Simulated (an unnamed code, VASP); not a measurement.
**One calculation of MoS2, two programs**

```
CELL_PARAMETERS angstrom
3.18388 0.00000 0.00000
-1.59194 2.75732 0.00000
0.00000 0.00000 30.57252
ATOMIC_POSITIONS crystal
Mo 0.33333 0.66667 0.29438
S 0.66667 0.33333 0.34516
S 0.66667 0.33333 0.24360
```

Alike in both runs: task single point; functional r2SCAN; k mesh 12 × 12 × 1; no spin polarisation.

|  | VASP | unnamed code |
| --- | --- | --- |
| version | VASP 6.6.1 | unnamed code |
| potentials or method | VASP PAW PBE potentials, release 64 (Mo_sv, S) | plane waves, PAW |
| plane-wave cutoff (eV) | 520 | 500 |
| occupations | gaussian, width 0.01 eV | fixed |
| valence electrons in the cell | 26 | 26 |

```csv
,VASP,unnamed code,unnamed code less VASP
gap on the k mesh at the Fermi level (eV),1.69,1.67,-0.015
```

VASP's potentials were made for PBE, not for r2SCAN.

Run times:

|  | VASP | unnamed code |
| --- | --- | --- |
| wall time | not given | 9.3 s |
| run on | 1 core | 4 threads |
| processor | Intel Xeon Platinum 8259CL (Skylake/Cascade Lake) | Arm Neoverse V2 |
| launch command | `mpirun -np 1 vasp_std > vasp.out` | `dft run input.yaml --threads 4 --pin off --max-ram 7372MiB --backend cpu --events-out ev --progress --plain --runs-dir out` |

Each time is that of a single run on a host shared with other jobs, which can slow it. A time includes anything else that the run computed. The unnamed code was a development build. These times show the scale of the cost.
